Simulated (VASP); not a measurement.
# W8C9F2 in VASP: single point with PBE

Aim: the single point of W8C9F2 with PBE.

Program: VASP 6.6.1. These are calculated values, not measurements. Logs are shortened: lines on timing, memory, paths and dates and some standing lists are left out, and cuts for length are marked.

### Step 1. The cell of the first run

The cell holds a slab with vacuum, 19 atoms: a = 5.787 Å, b = 5.787 Å, c = 17.247 Å, α = 90.00°, β = 90.00°, γ = 120.00°.

### Step 2. Single point, PBE

Contents of INCAR:

```
ALGO     = Normal         # electronic algorithm
EDIFF    = 1E-6           # SCF threshold, eV
ENCUT    = 520            # plane-wave cutoff, eV
GGA      = PE             # functional
ISIF     = 2              # what is computed and relaxed
ISMEAR   = -1             # smearing method
LASPH    = T              # aspherical terms in the spheres
LCHARG   = T              # write CHGCAR
LELF     = T              # ELF
LREAL    = Auto         
LVHAR    = T            
LWAVE    = F              # write WAVECAR
NBANDS   = 96             # bands
NELM     = 80             # most SCF steps
PREC     = Accurate       # precision mode
SIGMA    = 0.1            # smearing width, eV
```

Contents of KPOINTS:

```
k-points
0
Gamma
  2 2 1
```

Contents of POSCAR:

```
W8C9F2
1.0
    5.7868000000      0.0000000000      0.0000000000
   -2.8934000000      5.0115160000      0.0000000000
    0.0000000000      0.0000000000     17.2472500000
W C F
8 9 2
Direct
    0.0000000000      0.0000000000      0.0579803000
    0.0026496789      0.0006929438      0.2244839344
    0.0000000000      0.5000000000      0.0579803000
    0.0011690040      0.5022401794      0.2248627012
    0.5000000000      0.0000000000      0.0579803000
    0.4974904134      0.0002879716      0.2244842030
    0.5000000000      0.5000000000      0.0579803000
    0.5012239361      0.5021468681      0.2245982465
    0.3337609556      0.1677425988      0.1335466389
    0.3329302295      0.1658755185      0.2894547489
    0.3326951069      0.6665139243      0.1339025052
    0.3364492377      0.6716884324      0.2897837400
    0.8334477897      0.1671401533      0.1353855917
    0.8275244473      0.1558633856      0.2996576312
    0.8336181835      0.6665693699      0.1339004895
    0.8354841507      0.6717970446      0.2898100131
    0.8664756162      0.2363770227      0.3751262642
    0.6975866836      0.2691286535      0.4180458050
    1.0709723887      0.2782227255      0.4182238265
```

Potentials or basis: VASP PAW PBE potentials, release 64 (W_sv, C, F).

Run with:

```bash
$ cat potpaw_PBE.64/W_sv/POTCAR potpaw_PBE.64/C/POTCAR potpaw_PBE.64/F/POTCAR > POTCAR
$ mpirun -np 1 vasp_std > vasp.out
```

OUTCAR:

```text
EDIFF = 1E-6
   ENCUT = 520
   GGA = PE
   ISIF = 2
   ISMEAR = -1
   LASPH = T
   LREAL = Auto
   NELM = 80
   PREC = Accurate

 ion  position               nearest neighbor table
   1  0.000  0.000  0.058-   9 2.12  15 2.12  13 2.14   2 2.87   5 2.89   5 2.89   3 2.89   3 2.89
                             7 2.89   7 2.89
   2  0.003  0.001  0.224-  16 2.00  10 2.00  14 2.10  13 2.28   9 2.28  15 2.29   6 2.86   1 2.87
                             4 2.88   8 2.89   8 2.89   4 2.91   6 2.92
   3  0.000  0.500  0.058-  11 2.12  15 2.12  13 2.14   4 2.88   7 2.89   7 2.89   5 2.89   1 2.89
                             1 2.89   5 2.89
   4  0.001  0.502  0.225-  12 2.02  16 2.02  14 2.16  13 2.28  11 2.29  15 2.29   6 2.88   3 2.88
                             2 2.88   8 2.89   8 2.89   2 2.91   6 2.91
   5  0.500  0.000  0.058-   9 2.12  11 2.12  13 2.14   6 2.87   1 2.89   1 2.89   3 2.89   7 2.89
                             7 2.89   3 2.89
   6  0.497  0.000  0.224-  12 2.00  10 2.00  14 2.10  13 2.28   9 2.28  11 2.29   2 2.86   5 2.87
                             4 2.88   8 2.89   8 2.89   4 2.91   2 2.92
   7  0.500  0.500  0.058-   9 2.11  15 2.12  11 2.12   8 2.87   3 2.89   3 2.89   5 2.89   5 2.89
                             1 2.89   1 2.89
   8  0.501  0.502  0.225-  12 2.02  16 2.02  10 2.02  15 2.29  11 2.29   9 2.30   7 2.87   4 2.89
                             2 2.89   6 2.89   6 2.89   2 2.89   4 2.89
   9  0.334  0.168  0.134-   7 2.11   1 2.12   5 2.12   2 2.28   6 2.28   8 2.30
  10  0.333  0.166  0.289-   6 2.00   2 2.00   8 2.02
  11  0.333  0.667  0.134-   3 2.12   5 2.12   7 2.12   4 2.29   8 2.29   6 2.29
  12  0.336  0.672  0.290-   6 2.00   8 2.02   4 2.02
  13  0.833  0.167  0.135-   3 2.14   5 2.14   1 2.14   2 2.28   6 2.28   4 2.28
  14  0.828  0.156  0.300-  17 1.36   6 2.10   2 2.10   4 2.16
  15  0.834  0.667  0.134-   3 2.12   1 2.12   7 2.12   8 2.29   4 2.29   2 2.29
  16  0.835  0.672  0.290-   2 2.00   8 2.02   4 2.02
  17  0.866  0.236  0.375-  18 1.31  19 1.31  14 1.36
  18  0.698  0.269  0.418-  17 1.31
  19  0.071  0.278  0.418-  17 1.31

  LATTYP: Found a hexagonal cell.
 ALAT       =     5.7868000000
 C/A-ratio  =     2.9804468791

  Lattice vectors:

 A1 = (   5.7868000000,   0.0000000000,   0.0000000000)
 A2 = (  -2.8934000000,   5.0115160000,   0.0000000000)
 A3 = (   0.0000000000,   0.0000000000,  17.2472500000)

Analysis of symmetry for initial positions (statically):
=====================================================================
 Subroutine PRICEL returns:
 Original cell was already a primitive cell.

 Routine SETGRP: Setting up the symmetry group for a
 hexagonal supercell.

 Subroutine GETGRP returns: Found  1 space group operations
 (whereof  1 operations were pure point group operations)
 out of a pool of 24 trial point group operations.

The static configuration has the point symmetry C_1 .

Analysis of symmetry for dynamics (positions and initial velocities):
=====================================================================
 Subroutine PRICEL returns:
 Original cell was already a primitive cell.

 Routine SETGRP: Setting up the symmetry group for a
 hexagonal supercell.

 Subroutine GETGRP returns: Found  1 space group operations
 (whereof  1 operations were pure point group operations)
 out of a pool of 24 trial point group operations.

The dynamic configuration has the point symmetry C_1 .

 Subroutine INISYM returns: Found  1 space group operations
 (whereof  1 operations are pure point group operations),
 and found     1 'primitive' translations

----------------------------------------------------------------------------------------

                                     Primitive cell

  volume of cell :     500.1813

  direct lattice vectors                    reciprocal lattice vectors
     5.786800000  0.000000000  0.000000000     0.172807078  0.099770209  0.000000000
    -2.893400000  5.011516000  0.000000000     0.000000000  0.199540419  0.000000000
     0.000000000  0.000000000 17.247250000     0.000000000  0.000000000  0.057980258

  length of vectors
     5.786800000  5.786800167 17.247250000     0.199540424  0.199540419  0.057980258

  position of ions in fractional coordinates (direct lattice)
     0.000000000  0.000000000  0.057980300
     0.002649679  0.000692944  0.224483934
     0.000000000  0.500000000  0.057980300
     0.001169004  0.502240179  0.224862701
     0.500000000  0.000000000  0.057980300
     0.497490413  0.000287972  0.224484203
[... 11 lines left out ...]
     0.697586684  0.269128653  0.418045805
     0.070972389  0.278222726  0.418223826

  ion indices of the primitive-cell ions
   primitive index   ion index
                 1           1
                 2           2
                 3           3
                 4           4
                 5           5
                 6           6
[... 11 lines left out ...]
                18          18
                19          19

----------------------------------------------------------------------------------------

 KPOINTS: k-points

Automatic generation of k-mesh.
 Grid dimensions read from file:
 generate k-points for:    2    2    1

 Generating k-lattice:

  Cartesian coordinates                     Fractional coordinates (reciprocal lattice)
     0.086403539  0.049885105  0.000000000     0.500000000  0.000000000  0.000000000
     0.000000000  0.099770209  0.000000000     0.000000000  0.500000000  0.000000000
     0.000000000  0.000000000  0.057980258     0.000000000  0.000000000  1.000000000

  Length of vectors
     0.099770212  0.099770209  0.057980258

  Shift w.r.t. Gamma in fractional coordinates (k-lattice)
     0.000000000  0.000000000  0.000000000

 Subroutine IBZKPT returns following result:
 ===========================================

 Found      4 irreducible k-points:

 Following reciprocal coordinates:
            Coordinates               Weight
  0.000000  0.000000  0.000000      1.000000
  0.500000 -0.000000  0.000000      1.000000
  0.000000  0.500000  0.000000      1.000000
  0.500000  0.500000  0.000000      1.000000
   k-points           NKPTS =      4   k-points in BZ     NKDIM =      4   number of bands    NBANDS=     96
   number of dos      NEDOS =    301   number of ions     NIONS =     19
   total plane-waves  NPLWV = 294912
   dimension x,y,z NGX =    48 NGY =   48 NGZ =  128
   dimension x,y,z NGXF=    96 NGYF=   96 NGZF=  256
   ions per type =               8   9   2
   NGX,Y,Z   is equivalent  to a cutoff of  13.79, 13.79, 12.34 a.u.
   NGXF,Y,Z  is equivalent  to a cutoff of  27.58, 27.58, 24.68 a.u.
 SYSTEM =  unknown system
   PREC   = accura    normal or accurate (medium, high low for compatibility)
   ISTART =      0    job   : 0-new  1-cont  2-samecut
   ICHARG =      2    charge: 1-file 2-atom 10-const
   ISPIN  =      1    spin polarized calculation?
   LNONCOLLINEAR =      F non collinear calculations
   LSORBIT =      F    spin-orbit coupling
   LASPH  =      T    aspherical Exc in radial PAW
   ENCUT  =  520.0 eV  38.22 Ry    6.18 a.u.  10.76 10.76 32.07*2*pi/ulx,y,z
   NELM   =     80;   NELMIN=  2; NELMDL= -5     # of ELM steps
   EDIFF  = 0.1E-05   stopping-criterion for ELM
   LREAL  =      T    real-space projection
   EDIFFG = 0.1E-04   stopping-criterion for IOM
   NSW    =      0    number of steps for IOM
   IBRION =     -1    ionic relax: 0-MD 1-quasi-New 2-CG
   NFREE  =      0    steps in history (QN), initial steepest desc. (CG)
   ISIF   =      2    stress and relaxation
   ISYM   =      2    0-nonsym 1-usesym 2-fastsym
   POTIM  = 0.5000    time-step for ionic-motion
   TEBEG  =    0.0;   TEEND  =   0.0 temperature during run
   PSTRESS=    0.0 pullay stress
   NELECT =     162.0000    total number of electrons
   NUPDOWN=      -1.0000    fix difference up-down
   EMIN   =  10.00;   EMAX   =-10.00  energy-range for DOS
   EFERMI =   0.00;   METHOD = LEGACY
   ISMEAR =    -1;   SIGMA  =   0.10  broadening in eV -4-tet -1-fermi 0-gaus
   EFERMI_NEDOS =   21; number of points for ismear=-14 and -15
   IALGO  =     38    algorithm
   IMIX   =      4    mixing-type and parameters
     AMIX     =   0.40;   BMIX     =  1.00
     AMIX_MAG =   1.60;   BMIX_MAG =  1.00
  volume/ion in A,a.u.               =      26.33       177.65
  Fermi-wavevector in a.u.,A,eV,Ry     =   1.124270  2.124563 17.197538  1.263983
  Thomas-Fermi vector in A             =   2.260941
   LORBIT       =      0    0 simple, 1 ext, 2 COOP (PROOUT), +10 PAW based schemes
   GGA     = PE    functional components
   LHFCALC =     F    Hartree Fock is set to
   AEXX    =    0.0000 exact exchange contribution
   IVDW    =     0    specifies the selected vdW correction
   LEPSILON=     F    determine dielectric tensor
   LRPA    =     F    only Hartree local field effects (RPA)
 non-spin polarized calculation
  energy-cutoff  :      520.00
  volume of cell :      500.18
 maximum number of plane-waves:     13488
 NGX is ok and might be reduce to    48

 number of electron     161.9999982 magnetization

 Free energy of the ion-electron system (eV)
  ---------------------------------------------------
  ext. energy  EPLUGINS =         0.00000000
  ---------------------------------------------------
  free energy    TOTEN  =      -181.05140405 eV

  energy without entropy =     -180.88534671  energy(sigma->0) =     -180.96837538

 E-fermi :   0.9444     XC(G=0):  -6.3190

 val. band max:        0.6424205112   @ k =   0.0000   0.5000   0.0000
 cond. band min:       1.0528293295   @ k =   0.0000   0.0000   0.0000
 fundamental gap:      0.4104088182
 Fermi energy:         0.9443603438

 k-point     1 :       0.0000    0.0000    0.0000
  band No.  band energies     occupation
      1     -73.1987      2.00000
      2     -73.1484      2.00000
      3     -73.1363      2.00000
      4     -73.1153      2.00000
      5     -73.0425      2.00000
      6     -72.9214      2.00000
[... 85 lines left out ...]
     92       3.5879      0.00000
     93       4.1717      0.00000

 k-point     2 :       0.5000   -0.0000    0.0000
  band No.  band energies     occupation
      1     -73.1794      2.00000
      2     -73.1576      2.00000
      3     -73.1436      2.00000
      4     -73.1181      2.00000
      5     -73.0378      2.00000
      6     -72.9159      2.00000
[... 85 lines left out ...]
     92       2.7854      0.00000
     93       3.3043      0.00000

 k-point     3 :       0.0000    0.5000    0.0000
  band No.  band energies     occupation
      1     -73.1758      2.00000
      2     -73.1662      2.00000
      3     -73.1363      2.00000
      4     -73.1205      2.00000
      5     -73.0381      2.00000
      6     -72.9065      2.00000
[... 85 lines left out ...]
     92       2.7983      0.00000
     93       3.3396      0.00000

 k-point     4 :       0.5000    0.5000    0.0000
  band No.  band energies     occupation
      1     -73.1793      2.00000
      2     -73.1584      2.00000
      3     -73.1429      2.00000
      4     -73.1182      2.00000
      5     -73.0378      2.00000
      6     -72.9172      2.00000
[... 85 lines left out ...]
     92       2.7860      0.00000
     93       3.3112      0.00000
 [bands above 93 left out]

------------------------ aborting loop because EDIFF is reached ----------------------------------------

  FORCE on cell =-STRESS in cart. coord.  units (eV):
  Direction    XX          YY          ZZ          XY          YZ          ZX
  --------------------------------------------------------------------------------------
  -------------------------------------------------------------------------------------
  Total        8.4664101      7.4508591      1.2421672      0.0375902     -0.1197040      0.0530700
  in kB       27.1195470     23.8665409      3.9789014      0.1204086     -0.3834349      0.1699933
  external PRESSURE =      18.3216631 kB  Pullay stress =       0.0000000 kB

 VOLUME and BASIS-vectors are now :
 -----------------------------------------------------------------------------
  energy-cutoff  :      520.00
  volume of cell :      500.18
      direct lattice vectors                 reciprocal lattice vectors
     5.786800000  0.000000000  0.000000000     0.172807078  0.099770209  0.000000000
    -2.893400000  5.011516000  0.000000000     0.000000000  0.199540419  0.000000000
     0.000000000  0.000000000 17.247250000     0.000000000  0.000000000  0.057980258

 POSITION                                       TOTAL-FORCE (eV/Angst)
 -----------------------------------------------------------------------------------
      0.00000      0.00000      1.00000        -0.145176      0.102909      0.008961
      0.01333      0.00347      3.87173        -0.006425      0.012385     -0.015934
     -1.44670      2.50576      1.00000        -0.004437     -0.168011      0.120964
     -1.44642      2.51698      3.87826        -0.009111     -0.033994     -0.027508
      2.89340      0.00000      1.00000         0.132545      0.101649      0.006225
      2.87804      0.00144      3.87174         0.026211      0.042954     -0.036632
[... 11 lines left out ...]
      3.25810      1.34874      7.21014        -0.368091      0.058309      0.286072
     -0.39431      1.39432      7.21321         0.367319      0.055023      0.273037
 -----------------------------------------------------------------------------------
    total drift:                               -0.000202     -0.015743      0.021719

  FREE ENERGIE OF THE ION-ELECTRON SYSTEM (eV)
  ---------------------------------------------------
  free  energy   TOTEN  =      -181.0514040493 eV

  energy  without entropy=     -180.8853467132  energy(sigma->0) =     -180.96837538
```

It took 6.7 min on 1 thread of Intel Xeon 6975P-C (Granite Rapids), shared host; peak memory 0.66 GiB.

What came out:

| Quantity | Value |
| --- | --- |
| Free energy | -181.0514 eV |
| Largest force | 0.561 eV/Å |
| Band gap on the k mesh | zero (bands 81 and 82 overlap by 0.54 eV) |

Forces in eV/Å, atoms in the order of the input:
```
W   -0.145  0.103  0.009
W   -0.006  0.012 -0.016
W   -0.004 -0.168  0.121
W   -0.009 -0.034 -0.028
W    0.133  0.102  0.006
W    0.026  0.043 -0.037
W   -0.004  0.001 -0.361
W   -0.015 -0.005 -0.063
C    0.003 -0.001 -0.006
C   -0.004 -0.004  0.082
C    0.005  0.000  0.002
C   -0.011 -0.006  0.097
C    0.005  0.005 -0.002
C    0.012 -0.019  0.080
C    0.010  0.001  0.007
C    0.001  0.001  0.092
C    0.006 -0.144 -0.542
F   -0.368  0.058  0.286
F    0.367  0.055  0.273
```

Levels at points of the mesh, in eV from the Fermi level:
| k point | band 79 | band 80 | band 81 | band 82 | band 83 | band 84 | band 85 | band 86 |
| --- | --- | --- | --- | --- | --- | --- | --- | --- |
| (0.00, 0.00, 0.00) | 0.11 | 0.14 | 0.15 | 0.16 | 0.97 | 1.04 | 1.34 | 1.74 |
| (0.50, 0.00, 0.00) | -1.06 | -0.88 | -0.48 | -0.40 | 0.43 | 0.98 | 1.08 | 1.30 |
| (0.00, 0.50, 0.00) | -1.08 | -0.75 | -0.57 | -0.30 | 0.38 | 0.93 | 1.10 | 1.28 |
| (0.50, 0.50, 0.00) | -1.06 | -0.87 | -0.48 | -0.39 | 0.41 | 0.98 | 1.08 | 1.30 |

Caveat: the k points lie up to 0.63 Å⁻¹ apart, too coarse for converged energies and pressures of a metal; there is no dipole correction, which matters where the two faces differ; spin-orbit coupling is left out, which moves the levels of the heavy elements.

The gap in the log of VASP goes by the Fermi energy; the results here count the filled bands.